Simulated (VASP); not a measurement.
Here is a VASP 6.6.1 calculation.

INCAR

```
PREC = Accurate
ENCUT = 500
EDIFF = 1E-6
ISMEAR = 0
SIGMA = 0.05
LREAL = False
LASPH = True
NELM = 120
ALGO = Normal
ISIF = 2
LWAVE = False
LCHARG = True
GGA = B5
ALDAX = 1.0
AGGAX = 1.0
AGGAC = 1.0
ALDAC = 0.0
IVDW = 12
VDW_S6 = 1.0
VDW_S8 = 2.6996
VDW_A1 = 0.4298
VDW_A2 = 4.2359
LELF = True
LVHAR = True
NBANDS = 18
GGA_COMPAT = False
```

Contents of KPOINTS:

```
regular mesh
0
Gamma
  6 6 6
```

The input POSCAR:

```
BiTe
1.0
    0.0000000000      3.2291014154      3.2291014154
    3.2291014154      0.0000000000      3.2291014154
    3.2291014154      3.2291014154      0.0000000000
Bi Te
1 1
Direct
    0.5000000000      0.5000000000      0.5000000000
    0.0000000000      0.0000000000      0.0000000000
```

Potentials or basis: VASP PAW PBE potentials, release 64 (Bi_d, Te).

Launch:

```sh
$ cat potpaw_PBE.64/Bi_d/POTCAR potpaw_PBE.64/Te/POTCAR > POTCAR
$ mpirun -np 1 vasp_std > vasp.out
```

Problem. Estimate the pressure.

Solution. -0.4 GPa.

Problem. What does it give for the dispersion energy per atom?

Solution. -1.079 eV.

Caveat: the dispersion term is far too large for a dense solid, which distorts pressure and volume; the PAW data sets were made with another functional, which shifts forces and pressure a little; an odd number of electrons without spin polarisation forces a metal; a magnetic or distorted state may lie lower.

Timing: the BLYP+D3(BJ) single point behind this (2 atoms in its input) took 28 s of wall time on one MPI rank of Intel Xeon 8481C. The host was shared, so the time is rough.
